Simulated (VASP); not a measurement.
# Ca3AsP (Pm-3m) in VASP: single point with RPBE

Aim: the single point of Ca3AsP with RPBE.

All numbers are computed with VASP 6.6.1; they aren't measurements. Logs are shortened: lines on timing, memory, paths and dates and some standing lists are left out, and cuts for length are marked.

### Step 1. The cell of the first run

It takes space group Pm-3m (No. 221, cubic). The conventional cell has a = 5.389 Å, b = 5.389 Å, c = 5.389 Å, α = 90.00°, β = 90.00°, γ = 90.00°. Ca (site symmetry 4/mmm) has 2 P at 2.69 Å within 3.6 Å. P (site symmetry m-3m) has 6 Ca at 2.69 Å within 3.6 Å. Within 5.0 Å of As (site symmetry m-3m) lie 12 Ca at 3.81 Å and 8 P at 4.67 Å.

### Step 2. Single point, RPBE

The input, INCAR:

```
ALGO     = Normal         # electronic algorithm
EDIFF    = 1E-6           # SCF threshold, eV
ENCUT    = 500            # plane-wave cutoff, eV
GGA      = RP             # functional
GGA_COMPAT= False        
ISIF     = 2              # what is computed and relaxed
ISMEAR   = 0              # smearing method
LASPH    = True           # aspherical terms in the spheres
LCHARG   = False          # write CHGCAR
LREAL    = False          # projectors in reciprocal space
LWAVE    = False          # write WAVECAR
NBANDS   = 28             # bands
NELM     = 120            # most SCF steps
PREC     = Accurate       # precision mode
SIGMA    = 0.01           # smearing width, eV
```

The input, KPOINTS:

```
k-points
0
Gamma
  4 4 4
```

The input, POSCAR:

```
Ca3AsP
1.0
    5.3894014444      0.0000000000      0.0000000000
    0.0000000000      5.3894014444      0.0000000000
    0.0000000000      0.0000000000      5.3894014444
Ca P As
3 1 1
Direct
    0.0000000000      0.5000000000      0.5000000000
    0.5000000000      0.0000000000      0.5000000000
    0.5000000000      0.5000000000      0.0000000000
    0.5000000000      0.5000000000      0.5000000000
    0.0000000000      0.0000000000      0.0000000000
```

Potentials or basis: VASP PAW PBE potentials, release 64 (Ca_sv, P, As).

Run with:

```
$ cat potpaw_PBE.64/Ca_sv/POTCAR potpaw_PBE.64/P/POTCAR potpaw_PBE.64/As/POTCAR > POTCAR
$ mpirun -np 1 vasp_std > vasp.out
```

OUTCAR:

```text
EDIFF = 1E-6
   ENCUT = 500
   GGA = RP
   ISIF = 2
   ISMEAR = 0
   LASPH = True
   LREAL = False
   NELM = 120
   PREC = Accurate

 ion  position               nearest neighbor table
   1  0.000  0.500  0.500-   4 2.69   4 2.69
   2  0.500  0.000  0.500-   4 2.69   4 2.69
   3  0.500  0.500  0.000-   4 2.69   4 2.69
   4  0.500  0.500  0.500-   1 2.69   2 2.69   3 2.69   3 2.69   2 2.69   1 2.69
   5  0.000  0.000  0.000-

  LATTYP: Found a simple cubic cell.
 ALAT       =     5.3894014444

  Lattice vectors:

 A1 = (   5.3894014444,   0.0000000000,   0.0000000000)
 A2 = (   0.0000000000,   5.3894014444,   0.0000000000)
 A3 = (   0.0000000000,   0.0000000000,   5.3894014444)

Analysis of symmetry for initial positions (statically):
=====================================================================
 Subroutine PRICEL returns:
 Original cell was already a primitive cell.

 Routine SETGRP: Setting up the symmetry group for a
 simple cubic supercell.

 Subroutine GETGRP returns: Found 48 space group operations
 (whereof 48 operations were pure point group operations)
 out of a pool of 48 trial point group operations.

The static configuration has the point symmetry O_h .

Analysis of symmetry for dynamics (positions and initial velocities):
=====================================================================
 Subroutine PRICEL returns:
 Original cell was already a primitive cell.

 Routine SETGRP: Setting up the symmetry group for a
 simple cubic supercell.

 Subroutine GETGRP returns: Found 48 space group operations
 (whereof 48 operations were pure point group operations)
 out of a pool of 48 trial point group operations.

The dynamic configuration has the point symmetry O_h .

 Subroutine INISYM returns: Found 48 space group operations
 (whereof 48 operations are pure point group operations),
 and found     1 'primitive' translations

----------------------------------------------------------------------------------------

                                     Primitive cell

  volume of cell :     156.5387

  direct lattice vectors                    reciprocal lattice vectors
     5.389401444  0.000000000  0.000000000     0.185549362  0.000000000  0.000000000
     0.000000000  5.389401444  0.000000000     0.000000000  0.185549362  0.000000000
     0.000000000  0.000000000  5.389401444     0.000000000  0.000000000  0.185549362

  length of vectors
     5.389401444  5.389401444  5.389401444     0.185549362  0.185549362  0.185549362

  position of ions in fractional coordinates (direct lattice)
     0.000000000  0.500000000  0.500000000
     0.500000000  0.000000000  0.500000000
     0.500000000  0.500000000  0.000000000
     0.500000000  0.500000000  0.500000000
     0.000000000  0.000000000  0.000000000

  ion indices of the primitive-cell ions
   primitive index   ion index
                 1           1
                 2           2
                 3           3
                 4           4
                 5           5

----------------------------------------------------------------------------------------

 KPOINTS: k-points

Automatic generation of k-mesh.
 Grid dimensions read from file:
 generate k-points for:    4    4    4

 Generating k-lattice:

  Cartesian coordinates                     Fractional coordinates (reciprocal lattice)
     0.046387341  0.000000000  0.000000000     0.250000000  0.000000000  0.000000000
     0.000000000  0.046387341  0.000000000     0.000000000  0.250000000  0.000000000
     0.000000000  0.000000000  0.046387341     0.000000000  0.000000000  0.250000000

  Length of vectors
     0.046387341  0.046387341  0.046387341

  Shift w.r.t. Gamma in fractional coordinates (k-lattice)
     0.000000000  0.000000000  0.000000000

 Subroutine IBZKPT returns following result:
 ===========================================

 Found     10 irreducible k-points:

 Following reciprocal coordinates:
            Coordinates               Weight
  0.000000  0.000000  0.000000      1.000000
  0.250000  0.000000  0.000000      6.000000
  0.500000  0.000000  0.000000      3.000000
  0.250000  0.250000  0.000000     12.000000
  0.500000  0.250000  0.000000     12.000000
  0.500000  0.500000  0.000000      3.000000
  0.250000  0.250000  0.250000      8.000000
  0.500000  0.250000  0.250000     12.000000
  0.500000  0.500000  0.250000      6.000000
  0.500000  0.500000  0.500000      1.000000
   k-points           NKPTS =     10   k-points in BZ     NKDIM =     10   number of bands    NBANDS=     28
   number of dos      NEDOS =    301   number of ions     NIONS =      5
   total plane-waves  NPLWV =  64000
   dimension x,y,z NGX =    40 NGY =   40 NGZ =   40
   dimension x,y,z NGXF=    80 NGYF=   80 NGZF=   80
   ions per type =               3   1   1
   NGX,Y,Z   is equivalent  to a cutoff of  12.34, 12.34, 12.34 a.u.
   NGXF,Y,Z  is equivalent  to a cutoff of  24.68, 24.68, 24.68 a.u.
 SYSTEM =  unknown system
   PREC   = accura    normal or accurate (medium, high low for compatibility)
   ISTART =      0    job   : 0-new  1-cont  2-samecut
   ICHARG =      2    charge: 1-file 2-atom 10-const
   ISPIN  =      1    spin polarized calculation?
   LNONCOLLINEAR =      F non collinear calculations
   LSORBIT =      F    spin-orbit coupling
   LASPH  =      T    aspherical Exc in radial PAW
   ENCUT  =  500.0 eV  36.75 Ry    6.06 a.u.   9.83  9.83  9.83*2*pi/ulx,y,z
   NELM   =    120;   NELMIN=  2; NELMDL= -5     # of ELM steps
   EDIFF  = 0.1E-05   stopping-criterion for ELM
   LREAL  =      F    real-space projection
   EDIFFG = 0.1E-04   stopping-criterion for IOM
   NSW    =      0    number of steps for IOM
   IBRION =     -1    ionic relax: 0-MD 1-quasi-New 2-CG
   NFREE  =      0    steps in history (QN), initial steepest desc. (CG)
   ISIF   =      2    stress and relaxation
   ISYM   =      2    0-nonsym 1-usesym 2-fastsym
   POTIM  = 0.5000    time-step for ionic-motion
   TEBEG  =    0.0;   TEEND  =   0.0 temperature during run
   PSTRESS=    0.0 pullay stress
   NELECT =      40.0000    total number of electrons
   NUPDOWN=      -1.0000    fix difference up-down
   EMIN   =  10.00;   EMAX   =-10.00  energy-range for DOS
   EFERMI =   0.00;   METHOD = LEGACY
   ISMEAR =     0;   SIGMA  =   0.01  broadening in eV -4-tet -1-fermi 0-gaus
   EFERMI_NEDOS =   21; number of points for ismear=-14 and -15
   IALGO  =     38    algorithm
   IMIX   =      4    mixing-type and parameters
     AMIX     =   0.40;   BMIX     =  1.00
     AMIX_MAG =   1.60;   BMIX_MAG =  1.00
  volume/ion in A,a.u.               =      31.31       211.27
  Fermi-wavevector in a.u.,A,eV,Ry     =   1.038853  1.963148 14.683632  1.079217
  Thomas-Fermi vector in A             =   2.173357
   LORBIT       =      0    0 simple, 1 ext, 2 COOP (PROOUT), +10 PAW based schemes
   GGA     = RP    functional components
   LHFCALC =     F    Hartree Fock is set to
   AEXX    =    0.0000 exact exchange contribution
   IVDW    =     0    specifies the selected vdW correction
   LEPSILON=     F    determine dielectric tensor
   LRPA    =     F    only Hartree local field effects (RPA)
 non-spin polarized calculation
 Gauss-broadening in eV      SIGMA  =   0.01
  energy-cutoff  :      500.00
  volume of cell :      156.54
 maximum number of plane-waves:      4012
 NGX is ok and might be reduce to    40

 number of electron      39.9999998 magnetization

 Free energy of the ion-electron system (eV)
  ---------------------------------------------------
  ext. energy  EPLUGINS =         0.00000000
  ---------------------------------------------------
  free energy    TOTEN  =       -18.87598047 eV

  energy without entropy =      -18.87598047  energy(sigma->0) =      -18.87598047

 E-fermi :   2.6732     XC(G=0):  -8.1858

 val. band max:        2.5812666249   @ k =   0.0000   0.0000   0.0000
 cond. band min:       2.7988246729   @ k =   0.0000   0.0000   0.0000
 fundamental gap:      0.2175580480
 Fermi energy:         2.6732094501

 k-point     1 :       0.0000    0.0000    0.0000
  band No.  band energies     occupation
      1     -38.7811      2.00000
      2     -38.7601      2.00000
      3     -38.7601      2.00000
      4     -19.8128      2.00000
      5     -19.8128      2.00000
      6     -19.8128      2.00000
[... 20 lines left out ...]
     27       6.0967      0.00000
     28       6.0967      0.00000

 k-point     2 :       0.2500    0.0000    0.0000
  band No.  band energies     occupation
      1     -38.7784      2.00000
      2     -38.7627      2.00000
      3     -38.7601      2.00000
      4     -19.8032      2.00000
      5     -19.8032      2.00000
      6     -19.8004      2.00000
[... 20 lines left out ...]
     27       5.9997      0.00000
     28       6.1139      0.00000

 k-point     3 :       0.5000    0.0000    0.0000
  band No.  band energies     occupation
      1     -38.7741      2.00000
      2     -38.7670      2.00000
      3     -38.7601      2.00000
      4     -19.7896      2.00000
      5     -19.7896      2.00000
      6     -19.7830      2.00000
[... 20 lines left out ...]
     27       5.7303      0.00000
     28       6.0408      0.00000

 k-point     4 :       0.2500    0.2500    0.0000
  band No.  band energies     occupation
      1     -38.7760      2.00000
      2     -38.7635      2.00000
      3     -38.7616      2.00000
      4     -19.8120      2.00000
      5     -19.7940      2.00000
      6     -19.7838      2.00000
[... 20 lines left out ...]
     27       6.0863      0.00000
     28       6.2268      0.00000

 k-point     5 :       0.5000    0.2500    0.0000
  band No.  band energies     occupation
      1     -38.7720      2.00000
      2     -38.7670      2.00000
      3     -38.7621      2.00000
      4     -19.8086      2.00000
      5     -19.7866      2.00000
      6     -19.7807      2.00000
[... 20 lines left out ...]
     27       5.8491      0.00000
     28       6.2285      0.00000

 k-point     6 :       0.5000    0.5000    0.0000
  band No.  band energies     occupation
      1     -38.7671      2.00000
      2     -38.7670      2.00000
      3     -38.7670      2.00000
      4     -19.8230      2.00000
      5     -19.7721      2.00000
      6     -19.7721      2.00000
[... 20 lines left out ...]
     27       6.1466      0.00000
     28       6.1636      0.00000

 k-point     7 :       0.2500    0.2500    0.2500
  band No.  band energies     occupation
      1     -38.7740      2.00000
      2     -38.7635      2.00000
      3     -38.7635      2.00000
      4     -19.8209      2.00000
      5     -19.7971      2.00000
      6     -19.7971      2.00000
[... 20 lines left out ...]
     27       6.0147      0.00000
     28       6.0159      0.00000

 k-point     8 :       0.5000    0.2500    0.2500
  band No.  band energies     occupation
      1     -38.7705      2.00000
      2     -38.7670      2.00000
      3     -38.7635      2.00000
      4     -19.8117      2.00000
      5     -19.8104      2.00000
      6     -19.8049      2.00000
[... 20 lines left out ...]
     27       5.8919      0.00000
     28       6.0596      0.00000

 k-point     9 :       0.5000    0.5000    0.2500
  band No.  band energies     occupation
      1     -38.7670      2.00000
      2     -38.7669      2.00000
      3     -38.7669      2.00000
      4     -19.8227      2.00000
      5     -19.8178      2.00000
      6     -19.8074      2.00000
[... 20 lines left out ...]
     27       5.7836      0.00000
     28       6.3794      0.00000

 k-point    10 :       0.5000    0.5000    0.5000
  band No.  band energies     occupation
      1     -38.7669      2.00000
      2     -38.7669      2.00000
      3     -38.7669      2.00000
      4     -19.8501      2.00000
      5     -19.8225      2.00000
      6     -19.8225      2.00000
[... 20 lines left out ...]
     27       5.5835      0.00000
     28       6.6483      0.00000

------------------------ aborting loop because EDIFF is reached ----------------------------------------

  FORCE on cell =-STRESS in cart. coord.  units (eV):
  Direction    XX          YY          ZZ          XY          YZ          ZX
  --------------------------------------------------------------------------------------
  -------------------------------------------------------------------------------------
  Total        0.0822293      0.0822293      0.0822293      0.0000000      0.0000000     -0.0000000
  in kB        0.8416196      0.8416196      0.8416196      0.0000000      0.0000000     -0.0000000
  external PRESSURE =       0.8416196 kB  Pullay stress =       0.0000000 kB

 VOLUME and BASIS-vectors are now :
 -----------------------------------------------------------------------------
  energy-cutoff  :      500.00
  volume of cell :      156.54
      direct lattice vectors                 reciprocal lattice vectors
     5.389401444  0.000000000  0.000000000     0.185549362  0.000000000  0.000000000
     0.000000000  5.389401444  0.000000000     0.000000000  0.185549362  0.000000000
     0.000000000  0.000000000  5.389401444     0.000000000  0.000000000  0.185549362

 POSITION                                       TOTAL-FORCE (eV/Angst)
 -----------------------------------------------------------------------------------
      0.00000      2.69470      2.69470         0.000000      0.000000      0.000000
      2.69470      0.00000      2.69470         0.000000      0.000000      0.000000
      2.69470      2.69470      0.00000         0.000000      0.000000      0.000000
      2.69470      2.69470      2.69470         0.000000      0.000000      0.000000
      0.00000      0.00000      0.00000         0.000000      0.000000      0.000000
 -----------------------------------------------------------------------------------
    total drift:                               -0.000000     -0.000000     -0.000000

  FREE ENERGIE OF THE ION-ELECTRON SYSTEM (eV)
  ---------------------------------------------------
  free  energy   TOTEN  =       -18.8759804677 eV

  energy  without entropy=      -18.8759804677  energy(sigma->0) =      -18.87598047
```

It took 35 s on 1 thread of Intel Xeon 8481C, shared host; peak memory 0.25 GiB.

Results:

```
Free energy            : -18.8760 eV
Pressure               : 0.1 GPa
Band gap on the k mesh : 0.22 eV
```

Levels at points of the mesh, in eV from the valence-band top:
```tsv
k point	band 16	band 17	band 18	band 19	band 20	band 21	band 22	band 23	band 24	band 25
(0.00, 0.00, 0.00)	-1.72	-1.72	0.00	0.00	0.00	0.22	0.98	0.98	1.18	1.18
(0.50, 0.00, 0.00)	-1.95	-1.70	-1.70	-0.74	-0.74	1.44	1.51	1.83	2.64	2.64
(0.50, 0.50, 0.00)	-3.23	-1.87	-1.07	-1.07	-0.70	1.92	1.94	1.94	2.18	2.87
(0.50, 0.50, 0.50)	-3.12	-3.12	-1.32	-1.32	-1.32	2.22	2.22	2.22	2.47	3.00
```

Caveat: semilocal functionals underestimate gaps, and a narrow one can read as zero; the PAW data sets were made with another functional, which shifts forces and pressure a little.
